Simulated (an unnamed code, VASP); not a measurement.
# One calculation of Be4Se3, two programs

```
Be Se
1.0
     4.80000    0.00000    0.00000
     0.00000    4.80000    0.00000
     0.00000    0.00000    4.80000
Be Se
4 3
Direct
  0.75000 0.75000 0.25000
  0.75000 0.25000 0.75000
  0.25000 0.25000 0.25000
  0.25000 0.75000 0.75000
  0.50000 0.00000 0.50000
  0.00000 0.50000 0.50000
  0.50000 0.50000 0.00000
```

Change from the starting cell: built by hand: ordered anion-vacancy zincblende (P-43m, No. 215).

Alike in both runs: task relaxation of cell and atoms; functional PBE; k mesh 4 × 4 × 4; occupations gaussian, width 0.2 eV; no spin polarisation.

|  | VASP | unnamed code |
| --- | --- | --- |
| version | VASP 6.6.1 | unnamed code |
| potentials or method | VASP PAW PBE potentials, release 64 (Be, Se) | scalar-relativistic, plane waves, PAW |
| plane-wave cutoff (eV) | 600 | 420 |
| valence electrons in the cell | 26 | 56 |

|  | VASP | unnamed code | unnamed code less VASP |
| --- | --- | --- | --- |
| gap on the k mesh at the Fermi level, each at its own relaxed structure (eV) | 0.95 | 0.94 | -0.010 |
| relaxed volume (Å³/atom) | 17.35 | 17.36 | +0.018 |
| relaxed length of the cell vector where the two differ most in proportion (Å) | 4.952 | 4.954 | +0.0017 |

VASP's potentials hold 26 valence electrons a cell and the unnamed code's 56, so a difference there can come from the potentials and not from the codes.

How long it took:

- unnamed code: 18 s of wall time on 1 thread of an Intel Xeon Platinum 8259CL (Skylake/Cascade Lake), started by `dft run input.yaml --threads 1 --pin off --max-ram 2560MiB --backend cpu --events-out ev --progress --plain --runs-dir out`.

Each run was timed once on a shared host, so it is rough. The unnamed code's time covers its whole relaxation, of 5 steps. The unnamed code was a development build.
